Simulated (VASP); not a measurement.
Here is a VASP 6.6.1 calculation.

INCAR

```
PREC = Accurate
ENCUT = 520
EDIFF = 1E-6
ISMEAR = -1
SIGMA = 0.03
LREAL = F
LASPH = T
NELM = 60
ALGO = Normal
ISIF = 2
LWAVE = F
LCHARG = F
GGA = PS
NBANDS = 10
```

The input KPOINTS:

```
regular mesh
0
Gamma
  14 14 14
```

Contents of POSCAR:

```
Os
1.0
   -0.0389000000      1.9255500000      1.9255500000
    1.9255500000     -0.0389000000      1.9255500000
    1.9255500000      1.9255500000     -0.0389000000
Os
1
Direct
    0.0000000000      0.0000000000      0.0000000000
```

Potentials or basis: VASP PAW PBE potentials, release 64 (Os).

Run with:

```bash
$ cat potpaw_PBE.64/Os/POTCAR > POTCAR
$ mpirun -np 1 vasp_std > vasp.out
```

Q: Predict the pressure.

A: -19.5 GPa.

Q: Predict the band gap on the k mesh.

A: Zero (bands 4 and 5 overlap by 3.43 eV).

Stress tensor (GPa, compression positive):
```
-19.50   4.88   4.88
  4.88 -19.50   4.88
  4.88   4.88 -19.50
```

Caveat: the cell differs from its parent crystal (equal xy, yz and zx shear strains of -2 %); the cell stands under tension; the PAW data sets were made with another functional, which shifts forces and pressure a little; spin-orbit coupling is left out, which moves the levels of the heavy elements.

Run time: the PBEsol single point behind this took 42 s of wall time on one MPI rank of Intel Xeon Platinum 8175M (Skylake/Cascade Lake). The host was shared with other jobs.
